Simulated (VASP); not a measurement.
# WSe2 (Amm2) in VASP: a series of runs, part 2 of 3

VASP 6.6.1. Earlier steps stand in the parts before.

### 4 Single point, PBE+D3(BJ) (atom 1 (W) moved by -0.000 Å along [1 0 0] and +0.560 Å along [1 2 0])

File INCAR:

```
PREC = Accurate ; ENCUT = 520
EDIFF = 1E-6 ; ISMEAR = 0
SIGMA = 0.05 ; LREAL = F
LASPH = T ; NELM = 100
ALGO = Normal ; ISIF = 2
LWAVE = F ; LCHARG = T
GGA = PE ; IVDW = 12
LELF = T ; LVHAR = T
NBANDS = 35
```

File KPOINTS:

```
Automatic mesh
0
Gamma
  9 9 2
```

File POSCAR:

```
WSe2
1.0
    3.2790216039      0.0000000000      0.0000000000
   -1.6395108019      2.8397160085      0.0000000000
    0.0000000000      0.0000000000     12.7878979243
W Se
2 4
Direct
    0.4319347425      0.8638694849      0.2500000000
    0.6666666667      0.3333333333      0.7500000000
    0.3333333333      0.6666666667      0.6182859564
    0.6666666667      0.3333333333      0.1182859564
    0.3333333333      0.6666666667      0.8817140436
    0.6666666667      0.3333333333      0.3817140436
```

Potentials or basis: VASP PAW PBE potentials, release 64 (W_sv, Se).

Launch:

```
$ cat potpaw_PBE.64/W_sv/POTCAR potpaw_PBE.64/Se/POTCAR > POTCAR
$ mpirun -np 1 vasp_std > vasp.out
```

OUTCAR:

```text
PREC = Accurate
   ENCUT = 520
   EDIFF = 1E-6
   ISMEAR = 0
   LREAL = F
   LASPH = T
   NELM = 100
   ISIF = 2
   GGA = PE
   IVDW = 12
 IVDW          = 12

 ion  position               nearest neighbor table
   1  0.432  0.864  0.250-   4 2.15   6 2.15   4 2.79   6 2.79   4 2.79   6 2.79
   2  0.667  0.333  0.750-   3 2.53   5 2.53   3 2.53   5 2.53   3 2.53   5 2.53
   3  0.333  0.667  0.618-   2 2.53   2 2.53   2 2.53
   4  0.667  0.333  0.118-   1 2.15   1 2.79   1 2.79
   5  0.333  0.667  0.882-   2 2.53   2 2.53   2 2.53
   6  0.667  0.333  0.382-   1 2.15   1 2.79   1 2.79

  LATTYP: Found a hexagonal cell.
 ALAT       =     3.2790216039
 C/A-ratio  =     3.8999126779

  Lattice vectors:

 A1 = (   3.2790216039,   0.0000000000,   0.0000000000)
 A2 = (  -1.6395108019,   2.8397160085,   0.0000000000)
 A3 = (   0.0000000000,   0.0000000000,  12.7878979243)

Analysis of symmetry for initial positions (statically):
=====================================================================
 Subroutine PRICEL returns:
 Original cell was already a primitive cell.

 Routine SETGRP: Setting up the symmetry group for a
 hexagonal supercell.

 Subroutine GETGRP returns: Found  4 space group operations
 (whereof  2 operations were pure point group operations)
 out of a pool of 24 trial point group operations.

The static configuration has the point symmetry C_1h.
 The point group associated with its full space group is C_2v.

Analysis of symmetry for dynamics (positions and initial velocities):
=====================================================================
 Subroutine PRICEL returns:
 Original cell was already a primitive cell.

 Routine SETGRP: Setting up the symmetry group for a
 hexagonal supercell.

 Subroutine GETGRP returns: Found  4 space group operations
 (whereof  2 operations were pure point group operations)
 out of a pool of 24 trial point group operations.

The dynamic configuration has the point symmetry C_1h.
 The point group associated with its full space group is C_2v.

 Subroutine INISYM returns: Found  4 space group operations
 (whereof  2 operations are pure point group operations),
 and found     1 'primitive' translations

----------------------------------------------------------------------------------------

                                     Primitive cell

  volume of cell :     119.0744

  direct lattice vectors                    reciprocal lattice vectors
     3.279021604  0.000000000  0.000000000     0.304969018  0.176073945  0.000000000
    -1.639510802  2.839716008  0.000000000     0.000000000  0.352147890  0.000000000
     0.000000000  0.000000000 12.787897924     0.000000000  0.000000000  0.078198935

  length of vectors
     3.279021604  3.279021604 12.787897924     0.352147890  0.352147890  0.078198935

  position of ions in fractional coordinates (direct lattice)
     0.431934742  0.863869485  0.250000000
     0.666666667  0.333333333  0.750000000
     0.333333333  0.666666667  0.618285956
     0.666666667  0.333333333  0.118285956
     0.333333333  0.666666667  0.881714044
     0.666666667  0.333333333  0.381714044

  ion indices of the primitive-cell ions
   primitive index   ion index
                 1           1
                 2           2
                 3           3
                 4           4
                 5           5
                 6           6

[... 32 lines left out ...]
  0.000000  0.222222  0.000000      2.000000
  0.333333  0.000000  0.000000      4.000000
[... 16 lines left out ...]
 -0.222222 -0.444444  0.000000      4.000000
  0.444444  0.333333  0.000000      4.000000
 [... further k-points ...]
   k-points           NKPTS =     50   k-points in BZ     NKDIM =     50   number of bands    NBANDS=     35
   number of dos      NEDOS =    301   number of ions     NIONS =      6
   total plane-waves  NPLWV =  55296
   dimension x,y,z NGX =    24 NGY =   24 NGZ =   96
   dimension x,y,z NGXF=    48 NGYF=   48 NGZF=  192
   ions per type =               2   4
   NGX,Y,Z   is equivalent  to a cutoff of  12.17, 12.17, 12.48 a.u.
   NGXF,Y,Z  is equivalent  to a cutoff of  24.34, 24.34, 24.96 a.u.
 SYSTEM =  unknown system
   PREC   = accura    normal or accurate (medium, high low for compatibility)
   ISTART =      0    job   : 0-new  1-cont  2-samecut
   ICHARG =      2    charge: 1-file 2-atom 10-const
   ISPIN  =      1    spin polarized calculation?
   LNONCOLLINEAR =      F non collinear calculations
   LSORBIT =      F    spin-orbit coupling
   LASPH  =      T    aspherical Exc in radial PAW
   ENCUT  =  520.0 eV  38.22 Ry    6.18 a.u.   6.10  6.10 23.78*2*pi/ulx,y,z
   NELM   =    100;   NELMIN=  2; NELMDL= -5     # of ELM steps
   EDIFF  = 0.1E-05   stopping-criterion for ELM
   LREAL  =      F    real-space projection
   EDIFFG = 0.1E-04   stopping-criterion for IOM
   NSW    =      0    number of steps for IOM
   IBRION =     -1    ionic relax: 0-MD 1-quasi-New 2-CG
   NFREE  =      0    steps in history (QN), initial steepest desc. (CG)
   ISIF   =      2    stress and relaxation
   ISYM   =      2    0-nonsym 1-usesym 2-fastsym
   POTIM  = 0.5000    time-step for ionic-motion
   TEBEG  =    0.0;   TEEND  =   0.0 temperature during run
   PSTRESS=    0.0 pullay stress
   NELECT =      52.0000    total number of electrons
   NUPDOWN=      -1.0000    fix difference up-down
   EMIN   =  10.00;   EMAX   =-10.00  energy-range for DOS
   EFERMI =   0.00;   METHOD = LEGACY
   ISMEAR =     0;   SIGMA  =   0.05  broadening in eV -4-tet -1-fermi 0-gaus
   EFERMI_NEDOS =   21; number of points for ismear=-14 and -15
   IALGO  =     38    algorithm
   IMIX   =      4    mixing-type and parameters
     AMIX     =   0.40;   BMIX     =  1.00
     AMIX_MAG =   1.60;   BMIX_MAG =  1.00
  volume/ion in A,a.u.               =      19.85       133.93
  Fermi-wavevector in a.u.,A,eV,Ry     =   1.242043  2.347120 20.989298  1.542670
  Thomas-Fermi vector in A             =   2.376414
   LORBIT       =      0    0 simple, 1 ext, 2 COOP (PROOUT), +10 PAW based schemes
   GGA     = PE    functional components
   LHFCALC =     F    Hartree Fock is set to
   AEXX    =    0.0000 exact exchange contribution
   IVDW    =    12    specifies the selected vdW correction
   LEPSILON=     F    determine dielectric tensor
   LRPA    =     F    only Hartree local field effects (RPA)
 non-spin polarized calculation
 Gauss-broadening in eV      SIGMA  =   0.05
  energy-cutoff  :      520.00
  volume of cell :      119.07
 maximum number of plane-waves:      3246
   NGX = 13   NGY = 13   NGZ = 47

 number of electron      51.9999991 magnetization

 Free energy of the ion-electron system (eV)
  ---------------------------------------------------
  ext. energy  EPLUGINS =         0.00000000
  ---------------------------------------------------
  free energy    TOTEN  =       -40.08898311 eV

  energy without entropy =      -40.08667119  energy(sigma->0) =      -40.08782715

 E-fermi :   7.4249     XC(G=0): -10.8795

 val. band max:        7.4209743622   @ k =  -0.2222   0.1111   0.5000
 cond. band min:       7.4544274631   @ k =   0.1111  -0.0000   0.5000
 fundamental gap:      0.0334531009
 Fermi energy:         7.4249169007

 k-point     1 :       0.0000    0.0000    0.0000
  band No.  band energies     occupation
      1     -67.8434      2.00000
      2     -67.5713      2.00000
      3     -32.2012      2.00000
      4     -32.0960      2.00000
      5     -31.9567      2.00000
      6     -31.9559      2.00000
[... 901 lines left out ...]
     34      11.1434      0.00000
     35      11.5460      0.00000

 [... further k-points ...]

------------------------ aborting loop because EDIFF is reached ----------------------------------------

 Edisp (eV)   -2.85487

 E8    (eV) :    -1.2738

  FORCE on cell =-STRESS in cart. coord.  units (eV):
  Direction    XX          YY          ZZ          XY          YZ          ZX
  --------------------------------------------------------------------------------------
  -------------------------------------------------------------------------------------
  Total      -0.73217     9.91701    15.08984     0.00000     0.00000     0.00000
  in kB      -9.85148   133.43599   203.03781     0.00000     0.00000     0.00000
  external pressure =      108.87 kB  Pullay stress =        0.00 kB

 VOLUME and BASIS-vectors are now :
 -----------------------------------------------------------------------------
  energy-cutoff  :      520.00
  volume of cell :      119.07
      direct lattice vectors                 reciprocal lattice vectors
     3.279021604  0.000000000  0.000000000     0.304969018  0.176073945  0.000000000
    -1.639510802  2.839716008  0.000000000     0.000000000  0.352147890  0.000000000
     0.000000000  0.000000000 12.787897924     0.000000000  0.000000000  0.078198935

 POSITION                                       TOTAL-FORCE (eV/Angst)
 -----------------------------------------------------------------------------------
      0.00000      2.45314      3.19697        -0.000000    -10.426366      0.000000
      1.63951      0.94657      9.59092         0.000000      0.028906      0.000000
     -0.00000      1.89314      7.90658         0.000000      0.034843     -0.049230
      1.63951      0.94657      1.51263         0.000000      5.163887     -4.410744
     -0.00000      1.89314     11.27527         0.000000      0.034843      0.049230
      1.63951      0.94657      4.88132         0.000000      5.163887      4.410744
 -----------------------------------------------------------------------------------
    total drift:                               -0.000001      0.000171     -0.000000

  FREE ENERGIE OF THE ION-ELECTRON SYSTEM (eV)
  ---------------------------------------------------
  free  energy   TOTEN  =       -42.9438558459 eV

  energy  without entropy=      -42.9415439217  energy(sigma->0) =      -42.94269988
```

OSZICAR:

```text
N       E                     dE             d eps       ncg     rms          rms(c)
DAV:   1     0.508328685950E+03    0.50833E+03   -0.28088E+04  3868   0.146E+03
DAV:   2    -0.955302723314E+01   -0.51788E+03   -0.50055E+03  4028   0.395E+02
DAV:   3    -0.411858923025E+02   -0.31633E+02   -0.30943E+02  4253   0.912E+01
DAV:   4    -0.418970691925E+02   -0.71118E+00   -0.70755E+00  4196   0.140E+01
DAV:   5    -0.419052306185E+02   -0.81614E-02   -0.81551E-02  4184   0.167E+00    0.330E+01
DAV:   6    -0.404824788769E+02    0.14228E+01   -0.54920E+00  3911   0.150E+01    0.126E+01
DAV:   7    -0.403166592264E+02    0.16582E+00   -0.31858E+00  3678   0.847E+00    0.625E+00
DAV:   8    -0.400872689872E+02    0.22939E+00   -0.62303E-01  3742   0.494E+00    0.143E+00
DAV:   9    -0.400908924334E+02   -0.36234E-02   -0.66737E-02  4119   0.131E+00    0.828E-01
DAV:  10    -0.400889480422E+02    0.19444E-02   -0.10627E-02  3942   0.697E-01    0.191E-01
DAV:  11    -0.400890204137E+02   -0.72372E-04   -0.17026E-03  3947   0.213E-01    0.622E-02
DAV:  12    -0.400889616264E+02    0.58787E-04   -0.32377E-04  3926   0.119E-01    0.620E-02
DAV:  13    -0.400889769613E+02   -0.15335E-04   -0.45495E-05  3957   0.343E-02    0.292E-02
DAV:  14    -0.400889828318E+02   -0.58705E-05   -0.97391E-06  3453   0.178E-02    0.374E-03
DAV:  15    -0.400889831131E+02   -0.28127E-06   -0.79550E-07  2405   0.585E-03
   1 F= -.42943856E+02 E0= -.42942700E+02  d E =-.231192E-02
```

stdout:

```text
POSCAR found type information on POSCAR W Se
 POSCAR found :  2 types and       6 ions
 scaLAPACK will be used
 LDA part: xc-table for (Slater+PW92), standard interpolation
 POSCAR, INCAR and KPOINTS ok, starting setup
 FFT: planning ... GRIDC
 FFT: planning ... GRID_SOFT
 FFT: planning ... GRID
 WAVECAR not read
 entering main loop
```

Wall time 76 s (1 thread of Intel Xeon 6975P-C (Granite Rapids), shared host); peak memory 0.33 GiB.

What came out:

```
Free energy                : -42.9439 eV
Pressure                   : 10.9 GPa
Largest force              : 10.426 eV/Å
Band gap on the k mesh     : zero (filled and empty bands touch)
Dispersion energy per atom : -0.476 eV
```

Forces in eV/Å, atoms in the order of the input:
```
W     0.000 -10.426   0.000
W     0.000   0.029   0.000
Se    0.000   0.035  -0.049
Se    0.000   5.164  -4.411
Se    0.000   0.035   0.049
Se    0.000   5.164   4.411
```

Caveat: the cell differs from its parent crystal (atom 1 (W) moved by -0.000 Å along [1 0 0] and +0.560 Å along [1 2 0]); the stress differs along the axes, from -1 to 20 GPa; spin-orbit coupling is left out, which moves the levels of the heavy elements; forces of over 1 eV/Å act on the atoms, so gaps and moduli don't describe the material at rest.

[end of part 2 of 3]

The gap in the log of VASP goes by the Fermi energy; the results here count the filled bands.